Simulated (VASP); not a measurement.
# Os (Fd-3m) in VASP: further runs, part 2 of 3

VASP 6.6.1. The steps go on from the part before.

### 4 Single point, LDA

This run uses another cell than the first one, of 19.69 Å³/atom.

INCAR

```
PREC     = Accurate       # precision mode
ENCUT    = 520            # plane-wave cutoff, eV
EDIFF    = 1E-6           # SCF threshold, eV
ISMEAR   = 0              # smearing method
SIGMA    = 0.05           # smearing width, eV
LREAL    = False          # projectors in reciprocal space
LASPH    = True           # aspherical terms in the spheres
NELM     = 60             # most SCF steps
ALGO     = Normal         # electronic algorithm
ISIF     = 2              # what is computed and relaxed
LWAVE    = False          # write WAVECAR
LCHARG   = True           # write CHGCAR
GGA      = CA             # functional
LELF     = True           # ELF
LVHAR    = True         
NBANDS   = 15             # bands
```

KPOINTS

```
regular mesh
0
Gamma
  15 15 15
```

POSCAR

```
Os
1.0
    0.0000000000      2.7003877938      2.7003877938
    2.7003877938      0.0000000000      2.7003877938
    2.7003877938      2.7003877938      0.0000000000
Os
2
Direct
    0.0000000000      0.0000000000      0.0000000000
    0.2500000000      0.2500000000      0.2500000000
```

Potentials or basis: VASP PAW LDA potentials, release 64 (Os).

Command:

```console
$ cat potpaw_LDA.64/Os/POTCAR > POTCAR
$ mpirun -np 1 vasp_std > vasp.out
```

OUTCAR:

```text
PREC = Accurate
   ENCUT = 520
   EDIFF = 1E-6
   ISMEAR = 0
   LREAL = False
   LASPH = True
   NELM = 60
   ISIF = 2
   GGA = CA

 ion  position               nearest neighbor table
   1  0.000  0.000  0.000-   2 2.34   2 2.34   2 2.34   2 2.34
   2  0.250  0.250  0.250-   1 2.34   1 2.34   1 2.34   1 2.34

  LATTYP: Found a face centered cubic cell.
 ALAT       =     5.4007755876

  Lattice vectors:

 A1 = (   0.0000000000,   2.7003877938,   2.7003877938)
 A2 = (   2.7003877938,   0.0000000000,   2.7003877938)
 A3 = (   2.7003877938,   2.7003877938,   0.0000000000)

Analysis of symmetry for initial positions (statically):
=====================================================================
 Subroutine PRICEL returns:
 Original cell was already a primitive cell.

 Routine SETGRP: Setting up the symmetry group for a
 face centered cubic supercell.

 Subroutine GETGRP returns: Found 48 space group operations
 (whereof 24 operations were pure point group operations)
 out of a pool of 48 trial point group operations.

The static configuration has the point symmetry T_d .
 The point group associated with its full space group is O_h .

Analysis of symmetry for dynamics (positions and initial velocities):
=====================================================================
 Subroutine PRICEL returns:
 Original cell was already a primitive cell.

 Routine SETGRP: Setting up the symmetry group for a
 face centered cubic supercell.

 Subroutine GETGRP returns: Found 48 space group operations
 (whereof 24 operations were pure point group operations)
 out of a pool of 48 trial point group operations.

The dynamic configuration has the point symmetry T_d .
 The point group associated with its full space group is O_h .

 Subroutine INISYM returns: Found 48 space group operations
 (whereof 24 operations are pure point group operations),
 and found     1 'primitive' translations

----------------------------------------------------------------------------------------

                                     Primitive cell

  volume of cell :      39.3830

  direct lattice vectors                    reciprocal lattice vectors
     0.000000000  2.700387794  2.700387794    -0.185158591  0.185158591  0.185158591
     2.700387794  0.000000000  2.700387794     0.185158591 -0.185158591  0.185158591
     2.700387794  2.700387794  0.000000000     0.185158591  0.185158591 -0.185158591

  length of vectors
     3.818925042  3.818925042  3.818925042     0.320704088  0.320704088  0.320704088

  position of ions in fractional coordinates (direct lattice)
     0.000000000  0.000000000  0.000000000
     0.250000000  0.250000000  0.250000000

  ion indices of the primitive-cell ions
   primitive index   ion index
                 1           1
                 2           2

----------------------------------------------------------------------------------------

 KPOINTS: regular mesh

Automatic generation of k-mesh.
 Grid dimensions read from file:
 generate k-points for:   15   15   15

 Generating k-lattice:

  Cartesian coordinates                     Fractional coordinates (reciprocal lattice)
    -0.012343906  0.012343906  0.012343906     0.066666667  0.000000000  0.000000000
     0.012343906 -0.012343906  0.012343906     0.000000000  0.066666667  0.000000000
[... 42 lines left out ...]
   total plane-waves  NPLWV =  21952
   dimension x,y,z NGX =    28 NGY =   28 NGZ =   28
   dimension x,y,z NGXF=    56 NGYF=   56 NGZF=   56
   ions per type =               2
   NGX,Y,Z   is equivalent  to a cutoff of  12.19, 12.19, 12.19 a.u.
   NGXF,Y,Z  is equivalent  to a cutoff of  24.38, 24.38, 24.38 a.u.
 SYSTEM =  unknown system
   PREC   = accura    normal or accurate (medium, high low for compatibility)
   ISTART =      0    job   : 0-new  1-cont  2-samecut
   ICHARG =      2    charge: 1-file 2-atom 10-const
   ISPIN  =      1    spin polarized calculation?
   LNONCOLLINEAR =      F non collinear calculations
   LSORBIT =      F    spin-orbit coupling
   LASPH  =      T    aspherical Exc in radial PAW
   ENCUT  =  520.0 eV  38.22 Ry    6.18 a.u.   7.10  7.10  7.10*2*pi/ulx,y,z
   NELM   =     60;   NELMIN=  2; NELMDL= -5     # of ELM steps
   EDIFF  = 0.1E-05   stopping-criterion for ELM
   LREAL  =      F    real-space projection
   EDIFFG = 0.1E-04   stopping-criterion for IOM
   NSW    =      0    number of steps for IOM
   IBRION =     -1    ionic relax: 0-MD 1-quasi-New 2-CG
   NFREE  =      0    steps in history (QN), initial steepest desc. (CG)
   ISIF   =      2    stress and relaxation
   ISYM   =      2    0-nonsym 1-usesym 2-fastsym
   POTIM  = 0.5000    time-step for ionic-motion
   TEBEG  =    0.0;   TEEND  =   0.0 temperature during run
   PSTRESS=    0.0 pullay stress
   NELECT =      16.0000    total number of electrons
   NUPDOWN=      -1.0000    fix difference up-down
   EMIN   =  10.00;   EMAX   =-10.00  energy-range for DOS
   EFERMI =   0.00;   METHOD = LEGACY
   ISMEAR =     0;   SIGMA  =   0.05  broadening in eV -4-tet -1-fermi 0-gaus
   EFERMI_NEDOS =   21; number of points for ismear=-14 and -15
   IALGO  =     38    algorithm
   IMIX   =      4    mixing-type and parameters
     AMIX     =   0.40;   BMIX     =  1.00
     AMIX_MAG =   1.60;   BMIX_MAG =  1.00
  volume/ion in A,a.u.               =      19.69       132.88
  Fermi-wavevector in a.u.,A,eV,Ry     =   1.212491  2.291277 20.002409  1.470136
  Thomas-Fermi vector in A             =   2.347974
   LORBIT       =      0    0 simple, 1 ext, 2 COOP (PROOUT), +10 PAW based schemes
   GGA     = CA    functional components
   LHFCALC =     F    Hartree Fock is set to
   AEXX    =    0.0000 exact exchange contribution
   IVDW    =     0    specifies the selected vdW correction
   LEPSILON=     F    determine dielectric tensor
   LRPA    =     F    only Hartree local field effects (RPA)
 non-spin polarized calculation
 Gauss-broadening in eV      SIGMA  =   0.05
  energy-cutoff  :      520.00
  volume of cell :       39.38
 maximum number of plane-waves:      1073
   NGX = 15   NGY = 15   NGZ = 15

 number of electron      16.0000000 magnetization

 Free energy of the ion-electron system (eV)
  ---------------------------------------------------
  ext. energy  EPLUGINS =         0.00000000
  ---------------------------------------------------
  free energy    TOTEN  =       -22.38432333 eV

  energy without entropy =      -22.38196301  energy(sigma->0) =      -22.38314317

 E-fermi :   5.1357     XC(G=0): -11.8705

 val. band max:        5.1324096363   @ k =  -0.2000   0.1333   0.0000
 cond. band min:       5.1435696745   @ k =  -0.4667   0.1333   0.0667
 fundamental gap:      0.0111600382
 Fermi energy:         5.1356621056

 k-point     1 :       0.0000    0.0000    0.0000
  band No.  band energies     occupation
      1      -2.9059      2.00000
      2       0.4686      2.00000
      3       0.4686      2.00000
      4       1.2858      2.00000
      5       1.2858      2.00000
      6       1.2858      2.00000
      7       4.5150      2.00000
      8       4.5150      2.00000
      9       4.5150      2.00000
     10       8.0286      0.00000
     11       8.0286      0.00000
     12      16.6537      0.00000
     13      17.0096      0.00000
     14      18.2223      0.00000
[... 401 lines left out ...]
      2      -0.1590      2.00000
      3       0.7874      2.00000
      4       1.2358      2.00000
      5       1.3239      2.00000
      6       2.0955      2.00000
      7       3.2184      2.00000
      8       4.7464      2.00000
      9       4.8253      2.00000
     10       7.3594      0.00000
     11       8.3023      0.00000
     12      15.2154      0.00000
     13      15.8898      0.00000
     14      16.1780      0.00000
     15      17.2564      0.00000

 [... further k-points ...]

------------------------ aborting loop because EDIFF is reached ----------------------------------------

  FORCE on cell =-STRESS in cart. coord.  units (eV):
  Direction    XX          YY          ZZ          XY          YZ          ZX
  --------------------------------------------------------------------------------------
  -------------------------------------------------------------------------------------
  Total        2.0013748      2.0013748      2.0013748     -0.0000000     -0.0000000      0.0000000
  in kB       81.4199085     81.4199085     81.4199085     -0.0000000     -0.0000000      0.0000000
  external PRESSURE =      81.4199085 kB  Pullay stress =       0.0000000 kB

 VOLUME and BASIS-vectors are now :
 -----------------------------------------------------------------------------
  energy-cutoff  :      520.00
  volume of cell :       39.38
      direct lattice vectors                 reciprocal lattice vectors
     0.000000000  2.700387794  2.700387794    -0.185158591  0.185158591  0.185158591
     2.700387794  0.000000000  2.700387794     0.185158591 -0.185158591  0.185158591
     2.700387794  2.700387794  0.000000000     0.185158591  0.185158591 -0.185158591

 POSITION                                       TOTAL-FORCE (eV/Angst)
 -----------------------------------------------------------------------------------
      0.00000      0.00000      0.00000        -0.000000     -0.000000     -0.000000
      1.35019      1.35019      1.35019         0.000000      0.000000      0.000000
 -----------------------------------------------------------------------------------
    total drift:                                0.000000      0.000000      0.000000

  FREE ENERGIE OF THE ION-ELECTRON SYSTEM (eV)
  ---------------------------------------------------
  free  energy   TOTEN  =       -22.3843233311 eV

  energy  without entropy=      -22.3819630136  energy(sigma->0) =      -22.38314317
```

Wall time 48 s (1 thread of Intel Xeon Platinum 8259CL at 2.50GHz (Skylake/Cascade Lake), shared host); peak memory 0.18 GiB.

Results:

```
Free energy            : -22.3843 eV
Pressure               : 8.1 GPa
Band gap on the k mesh : zero (bands 8 and 9 overlap by 1.17 eV)
```

Levels at points of the mesh, in eV from the Fermi level:
| k point | band 6 | band 7 | band 8 | band 9 | band 10 | band 11 |
| --- | --- | --- | --- | --- | --- | --- |
| (0.00, 0.00, 0.00) | -3.85 | -0.62 | -0.62 | -0.62 | 2.89 | 2.89 |

Caveat: the cell stands under pressure; spin-orbit coupling is left out, which moves the levels of the heavy elements.

(Part 2 of 3 ends here.)
